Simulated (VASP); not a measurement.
Runs of VASP 6.6.1 on CuO. The structure is that of space group P4_2/mmc (No. 131), or close to it. The cells are those of the table. 

```tsv
potentials or basis	cell	cutoff (eV)	gap on the mesh (eV)	pressure (GPa)
VASP PAW PBE potentials, release 64 (Cu, O)	a = 2.812, b = 2.812, c = 5.088 Å, angles 90.0, 90.0, 90.1°, 4 atoms	520	none	10.9
VASP PAW PBE potentials, release 64 (Cu, O)	a = 2.852, b = 2.852, c = 5.087 Å, angles 90.0, 90.0, 90.1°, 4 atoms	520	none	(b)
VASP PAW PBE potentials, release 64 (Cu, O)	a = 2.913, b = 2.913, c = 5.096 Å, angles 90.0, 90.0, 90.1°, 4 atoms	520	none	-1.3
VASP PAW PBE potentials, release 64 (Cu, O)	a = 2.876, b = 2.876, c = 5.090 Å, angles 90.0, 90.0, 90.1°, 4 atoms	520	none	(a)
VASP PAW PBE potentials, release 64 (Cu_sv_GW, O)	a = 2.808, b = 2.808, c = 5.086 Å, angles 90.0, 90.0, 90.2°, 4 atoms	820	none	10.0
```

Alike in all rows: task single point; level PBEsol; no spin polarisation; k mesh 14 × 14 × 8; smearing gaussian 0.1 eV.

Fill in the values left out.

(a) 2.8; (b) 5.8.

Caveats: the PAW data sets were made with another functional, which shifts forces and pressure a little; semilocal functionals often make such compounds metallic where correlation or magnetic order opens a gap, which also shifts bond lengths; the cell stands under pressure (at least some runs).

A gap of «none» marks levels without a gap at the run's occupations.

The runs don't all hold the same shells in valence.

Time and hardware: 5 timed runs behind this (PBEsol single point; inputs of 4 atoms) needed 95 s to 14 min of wall time each (median 1.8 min), on one MPI rank of Intel Xeon 6975P-C (Granite Rapids) or Intel Xeon Platinum 8488C (Sapphire Rapids). Launch command: `mpirun -np 1 vasp_std > vasp.out`. The hosts were shared with other jobs, which can slow a run.
